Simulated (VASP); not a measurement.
TiW2N3, 6 atoms in the cell. Symmetry: P-6m2, No. 187, hexagonal system. The conventional cell has a = 2.879 Å, b = 2.879 Å, c = 8.473 Å, α = 90.00°, β = 90.00°, γ = 120.00°. Within 2.9 Å of Ti (site symmetry -6m2) lie 6 N at 2.20 Å and 2 W at 2.80 Å and 6 Ti at 2.88 Å. W (site symmetry 3m) has 6 N at 2.14 to 2.20 Å and 1 Ti at 2.80 Å and 7 W at 2.87 to 2.88 Å within 2.9 Å. N (site symmetry 3m) has 3 W at 2.14 Å and 3 Ti at 2.20 Å and 8 N at 2.79 to 2.89 Å within 2.9 Å. N (site symmetry -6m2) has 6 W at 2.20 Å and 8 N at 2.79 to 2.88 Å within 2.9 Å. 

* Program: VASP 6.6.1
* Task: single point
* Functional: PBE
* Potentials or basis: VASP PAW PBE potentials, release 64 (Ti_sv, W_sv, N)
* Cutoff: 600 eV
* k mesh: 18 × 18 × 6
* Occupations: gaussian, width 0.1 eV
* Spin: no spin polarisation
* Dipole correction: no
* Further INCAR settings: ALGO = Normal; EDIFF = 1e-06; NBANDS = 36

Potentials or basis: VASP PAW PBE potentials, release 64 (Ti_sv, W_sv, N).

Command:

```console
$ cat potpaw_PBE.64/Ti_sv/POTCAR potpaw_PBE.64/W_sv/POTCAR potpaw_PBE.64/N/POTCAR > POTCAR
$ mpirun -np 1 vasp_std > vasp.out
```

Hardware: 1 thread of Oxide Virtual Turin-like Processor (shared host).

Q: Estimate the wall time of this run.

A: Run time: 9.7 min on 1 thread of Oxide Virtual Turin-like Processor (shared host), peak memory 0.43 GiB. Counts: scf iterations 17, k points 148.
